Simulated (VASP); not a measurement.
# Rb (Pm-3m) in VASP: single point with LDA

Aim: the single point of Rb with LDA.

All numbers are computed with VASP 6.6.1; they aren't measurements. Logs are shortened: lines on timing, memory, paths and dates and some standing lists are left out, and cuts for length are marked.

## Step 1: The cell of the first run

Symmetry: Pm-3m, No. 221, cubic system. The conventional cell has a = 5.164 Å, b = 5.164 Å, c = 5.164 Å, α = 90.00°, β = 90.00°, γ = 90.00°.

This isn't the form of Rb at room conditions, which is bcc.

## Step 2: Single point, LDA

File INCAR:

```
ALGO = Normal
EDIFF = 1E-6
ENCUT = 500
GGA = CA
GGA_COMPAT = F
ISIF = 2
ISMEAR = -1
LASPH = T
LCHARG = T
LELF = T
LREAL = F
LVHAR = T
LWAVE = F
NBANDS = 10
NELM = 120
PREC = Accurate
SIGMA = 0.05
```

File KPOINTS:

```
k-points
0
Gamma
  5 5 5
```

File POSCAR:

```
Rb
1.0
    5.1635330000      0.0000000000      0.0000000000
    0.0000000000      5.1635330000      0.0000000000
    0.0000000000      0.0000000000      5.1635330000
Rb
1
Direct
    0.5000000000      0.5000000000      0.5000000000
```

Potentials or basis: VASP PAW LDA potentials, release 64 (Rb_sv).

The run is started by

```bash
$ cat potpaw_LDA.64/Rb_sv/POTCAR > POTCAR
$ mpirun -np 1 vasp_std > vasp.out
```

OUTCAR:

```text
EDIFF = 1E-6
   ENCUT = 500
   GGA = CA
   ISIF = 2
   ISMEAR = -1
   LASPH = T
   LREAL = F
   NELM = 120
   PREC = Accurate

 ion  position               nearest neighbor table
   1  0.500  0.500  0.500-

  LATTYP: Found a simple cubic cell.
 ALAT       =     5.1635330000

  Lattice vectors:

 A1 = (   5.1635330000,   0.0000000000,   0.0000000000)
 A2 = (   0.0000000000,   5.1635330000,   0.0000000000)
 A3 = (   0.0000000000,   0.0000000000,   5.1635330000)

Analysis of symmetry for initial positions (statically):
=====================================================================
 Subroutine PRICEL returns:
 Original cell was already a primitive cell.

 Routine SETGRP: Setting up the symmetry group for a
 simple cubic supercell.

 Subroutine GETGRP returns: Found 48 space group operations
 (whereof 48 operations were pure point group operations)
 out of a pool of 48 trial point group operations.

The static configuration has the point symmetry O_h .

Analysis of symmetry for dynamics (positions and initial velocities):
=====================================================================
 Subroutine PRICEL returns:
 Original cell was already a primitive cell.

 Routine SETGRP: Setting up the symmetry group for a
 simple cubic supercell.

 Subroutine GETGRP returns: Found 48 space group operations
 (whereof 48 operations were pure point group operations)
 out of a pool of 48 trial point group operations.

The dynamic configuration has the point symmetry O_h .

 Subroutine INISYM returns: Found 48 space group operations
 (whereof 48 operations are pure point group operations),
 and found     1 'primitive' translations

----------------------------------------------------------------------------------------

                                     Primitive cell

  volume of cell :     137.6705

  direct lattice vectors                    reciprocal lattice vectors
     5.163533000  0.000000000  0.000000000     0.193665849  0.000000000  0.000000000
     0.000000000  5.163533000  0.000000000     0.000000000  0.193665849  0.000000000
     0.000000000  0.000000000  5.163533000     0.000000000  0.000000000  0.193665849

  length of vectors
     5.163533000  5.163533000  5.163533000     0.193665849  0.193665849  0.193665849

  position of ions in fractional coordinates (direct lattice)
     0.500000000  0.500000000  0.500000000

  ion indices of the primitive-cell ions
   primitive index   ion index
                 1           1

----------------------------------------------------------------------------------------
[... 62 lines left out ...]
   ISYM   =      2    0-nonsym 1-usesym 2-fastsym
   POTIM  = 0.5000    time-step for ionic-motion
   TEBEG  =    0.0;   TEEND  =   0.0 temperature during run
   PSTRESS=    0.0 pullay stress
   NELECT =       9.0000    total number of electrons
   NUPDOWN=      -1.0000    fix difference up-down
   EMIN   =  10.00;   EMAX   =-10.00  energy-range for DOS
   EFERMI =   0.00;   METHOD = LEGACY
   ISMEAR =    -1;   SIGMA  =   0.05  broadening in eV -4-tet -1-fermi 0-gaus
   EFERMI_NEDOS =   21; number of points for ismear=-14 and -15
   IALGO  =     38    algorithm
   IMIX   =      4    mixing-type and parameters
     AMIX     =   0.40;   BMIX     =  1.00
     AMIX_MAG =   1.60;   BMIX_MAG =  1.00
  volume/ion in A,a.u.               =     137.67       929.05
  Fermi-wavevector in a.u.,A,eV,Ry     =   0.659491  1.246257  5.917555  0.434928
  Thomas-Fermi vector in A             =   1.731643
   LORBIT       =      0    0 simple, 1 ext, 2 COOP (PROOUT), +10 PAW based schemes
   GGA     = CA    functional components
   LHFCALC =     F    Hartree Fock is set to
   AEXX    =    0.0000 exact exchange contribution
   IVDW    =     0    specifies the selected vdW correction
   LEPSILON=     F    determine dielectric tensor
   LRPA    =     F    only Hartree local field effects (RPA)
 non-spin polarized calculation
  energy-cutoff  :      500.00
  volume of cell :      137.67
 maximum number of plane-waves:      3519
 NGX is ok and might be reduce to    40

 number of electron       9.0000000 magnetization

 Free energy of the ion-electron system (eV)
  ---------------------------------------------------
  ext. energy  EPLUGINS =         0.00000000
  ---------------------------------------------------
  free energy    TOTEN  =        -0.82514255 eV

  energy without entropy =       -0.81270916  energy(sigma->0) =       -0.81892585

 E-fermi :  -0.9656     XC(G=0):  -4.6872

 val. band max:       -1.1668318701   @ k =   0.4000   0.2000   0.0000
 cond. band min:      -0.9097796314   @ k =   0.4000   0.2000   0.2000
 fundamental gap:      0.2570522387
 Fermi energy:        -0.9655889266

 k-point     1 :       0.0000    0.0000    0.0000
  band No.  band energies     occupation
      1     -30.0242      2.00000
      2     -14.1378      2.00000
      3     -14.1378      2.00000
      4     -14.1378      2.00000
      5      -2.3876      2.00000
      6       1.3116      0.00000
      7       1.3116      0.00000
      8       3.6584      0.00000
      9       3.6584      0.00000
     10       3.6584      0.00000
[... 105 lines left out ...]
 k-point    10 :       0.4000    0.4000    0.4000
  band No.  band energies     occupation
      1     -30.0217      2.00000
      2     -14.1661      2.00000
      3     -14.1658      2.00000
      4     -14.1658      2.00000
      5       0.3659      0.00000
      6       1.0349      0.00000
      7       1.0349      0.00000
      8       1.5529      0.00000
      9       2.1141      0.00000
     10       2.1141      0.00000

------------------------ aborting loop because EDIFF is reached ----------------------------------------

  FORCE on cell =-STRESS in cart. coord.  units (eV):
  Direction    XX          YY          ZZ          XY          YZ          ZX
  --------------------------------------------------------------------------------------
  -------------------------------------------------------------------------------------
  Total       -0.4511667     -0.4511667     -0.4511667      0.0000000      0.0000000     -0.0000000
  in kB       -5.2505740     -5.2505740     -5.2505740      0.0000000      0.0000000     -0.0000000
  external PRESSURE =      -5.2505740 kB  Pullay stress =       0.0000000 kB

 VOLUME and BASIS-vectors are now :
 -----------------------------------------------------------------------------
  energy-cutoff  :      500.00
  volume of cell :      137.67
      direct lattice vectors                 reciprocal lattice vectors
     5.163533000  0.000000000  0.000000000     0.193665849  0.000000000  0.000000000
     0.000000000  5.163533000  0.000000000     0.000000000  0.193665849  0.000000000
     0.000000000  0.000000000  5.163533000     0.000000000  0.000000000  0.193665849

 POSITION                                       TOTAL-FORCE (eV/Angst)
 -----------------------------------------------------------------------------------
      2.58177      2.58177      2.58177         0.000000      0.000000      0.000000
 -----------------------------------------------------------------------------------
    total drift:                                0.000000      0.000000     -0.000000

  FREE ENERGIE OF THE ION-ELECTRON SYSTEM (eV)
  ---------------------------------------------------
  free  energy   TOTEN  =        -0.8251425482 eV

  energy  without entropy=       -0.8127091577  energy(sigma->0) =       -0.81892585
```

Wall time 9.7 s (1 thread of Intel Xeon 8481C, shared host); peak memory 0.19 GiB.

What came out:

```yaml
Free_energy: -0.8251 eV
Pressure: -0.5 GPa
Band_gap_on_the_k_mesh: zero (an odd number of electrons rules out a gap without spin polarisation)
```

The gap in the log of VASP goes by the Fermi energy; the results here count the filled bands.